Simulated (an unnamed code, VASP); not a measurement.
## Two plane-wave programs on BN

Contents of INCAR:

```
SYSTEM = BN
PREC = Accurate
ENCUT = 600
EDIFF = 1E-6
ISMEAR = 0
SIGMA = 0.05
LREAL = .False.
LASPH = .True.
NELM = 120
ALGO = Normal
ISIF = 2
LWAVE = .False.
LCHARG = .False.
GGA = CA
NBANDS = 11
GGA_COMPAT = .False.
```

KPOINTS

```
regular mesh
0
Gamma
  12 12 12
  0 0 0
```

File POSCAR:

```
BN
1.0
    0.0000000000      1.7856916957      1.7856916957
    1.7856916957      0.0000000000      1.7856916957
    1.9383088126      1.9383088126     -0.1526171169
B N
1 1
Direct
    0.0000000000      0.0000000000      0.0000000000
    0.7500000000      0.7500000000      0.7500000000
```

Input for the unnamed code:

```yaml
crystal:
  lattice:
    - [0.0, 1.7856916957, 1.7856916957]
    - [1.7856916957, 0.0, 1.7856916957]
    - [1.9383088126, 1.9383088126, -0.1526171169]
  atoms:
    - { symbol: B, position: [0.0, 0.0, 0.0] }
    - { symbol: "N", position: [0.75, 0.75, 0.75] }
basis:
  ecutwfc: 520.0
kpoints:
  mp_grid: { grid: [12, 12, 12] }
hamiltonian:
  xc: lda
  pseudopotentials: { kind: paw, paw: { folder: soft_1 } }
scf:
  occupations: { method: gaussian, width: 0.05 }
output:
  forces: true
  stress: true
  eigenvalues: true
```

Alike in both runs: task single point; functional LDA; k mesh 12 × 12 × 12; occupations gaussian, width 0.05 eV; no spin polarisation.

|  | VASP | unnamed code |
| --- | --- | --- |
| version | VASP 6.6.1 | unnamed code |
| potentials or method | VASP PAW LDA potentials, release 64 (B, N) | scalar-relativistic, plane waves, PAW |
| plane-wave cutoff (eV) | 600 | 520 |
| valence electrons in the cell | 8 | 8 |

The unnamed code gave:

- gap on the k mesh at the Fermi level (eV): 3.73
- least direct gap on the mesh (eV): 4.73
- rms of the force components (eV/Å): 0.517

What did VASP give for the same quantities?

gap on the k mesh at the Fermi level (eV): 3.72; least direct gap on the mesh (eV): 4.73; rms of the force components (eV/Å): 0.505.

The unnamed code warns that its potentials were made for another functional, while VASP's fit it. LDA's correlation is that of Perdew and Zunger in VASP and of Perdew and Wang (1992) in the unnamed code. Atom by atom the forces differ by 0.012 eV/Å (rms over components).

Time and hardware:

- unnamed code: 4.7 s of wall time on 1 thread of an Arm Neoverse N1, started by `dft run input.yaml --threads 1 --pin off --max-ram 2048MiB --backend cpu --events-out ev --progress --plain --runs-dir out`.

Each run was timed once on a host shared with other jobs, which can slow it. A run may also have computed things that aren't shown. The unnamed code was a development build. These times show the scale of the cost.
